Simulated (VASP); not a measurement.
A run of VASP 6.6.1 is set up as follows.

Contents of INCAR:

```
ALGO     = Normal         # electronic algorithm
EDIFF    = 1E-6           # SCF threshold, eV
ENCUT    = 600            # plane-wave cutoff, eV
GGA      = PE             # functional
GGA_COMPAT= F            
ISIF     = 2              # what is computed and relaxed
ISMEAR   = 0              # smearing method
LASPH    = T              # aspherical terms in the spheres
LCHARG   = F              # write CHGCAR
LREAL    = F              # projectors in reciprocal space
LWAVE    = F              # write WAVECAR
NBANDS   = 46             # bands
NELM     = 120            # most SCF steps
PREC     = Accurate       # precision mode
SIGMA    = 0.2            # smearing width, eV
```

The input KPOINTS:

```
k-points
0
Gamma
  4 4 3
```

POSCAR

```
W5C
1.0
    4.6794123198      0.0000000000      0.0000000000
   -2.3397061599      4.0524899437      0.0000000000
    0.0000000000      0.0000000000      5.0314538452
W C
5 1
Direct
    0.3333333333      0.6666666667      0.5000000000
    0.6666666667      0.3333333333      0.5000000000
    0.3333333333      0.6666666667      0.0000000000
    0.6666666667      0.3333333333      0.0000000000
    0.0000000000      0.0000000000      0.5000000000
    0.0000000000      0.0000000000      0.0000000000
```

Potentials or basis: VASP PAW PBE potentials, release 64 (W_sv, C).

The run is started by

```bash
$ cat potpaw_PBE.64/W_sv/POTCAR potpaw_PBE.64/C/POTCAR > POTCAR
$ mpirun -np 1 vasp_std > vasp.out
```

What does it give for the band gap on the k mesh?

Zero (bands 37 and 38 overlap by 1.14 eV).

Predict the pressure.

0.8 GPa.

Stress tensor (GPa, compression positive):
```
0.51 0.00 0.00
0.00 0.51 0.00
0.00 0.00 1.32
```

Caveat: the k points lie up to 0.42 Å⁻¹ apart, too coarse for converged energies and pressures of a metal; spin-orbit coupling is left out, which moves the levels of the heavy elements.

Run time: the PBE single point behind this (6 atoms in its input) took 91 s of wall time on one MPI rank of Intel Xeon 8481C. The host was shared with other jobs.
